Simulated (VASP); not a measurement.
WS2, 3 atoms in the cell. The cell holds a slab with vacuum, 3 atoms: a = 3.159 Å, b = 3.159 Å, c = 21.130 Å, α = 90.00°, β = 90.00°, γ = 120.00°. 

| Item | Value |
| --- | --- |
| Program | VASP 6.6.1 |
| Task | single point |
| Functional | PBE |
| Dispersion | D3(BJ) |
| Potentials or basis | VASP PAW PBE potentials, release 64 (S, W_sv) |
| Cutoff | 400 eV |
| k mesh | 12 × 12 × 1 |
| Occupations | gaussian, width 0.05 eV |
| Spin | no spin polarisation |
| Dipole correction | yes |
| Further INCAR settings | ALGO = Normal; EDIFF = 1e-06; NBANDS = 20; NELMDL = -8 |

Potentials or basis: VASP PAW PBE potentials, release 64 (S, W_sv).

Launch:

```console
$ cat potpaw_PBE.64/S/POTCAR potpaw_PBE.64/W_sv/POTCAR > POTCAR
$ mpirun -np 1 vasp_std > vasp.out
```

Hardware: 1 thread of Intel(R) Xeon(R) Processor (Emerald Rapids), with other jobs on the host.

Task: How long does it take, and how much memory?

Result: Wall time 75 s on 1 thread of Intel(R) Xeon(R) Processor (Emerald Rapids), with other jobs on the host, peak memory 0.28 GiB. Counts: scf iterations 25, k points 19.
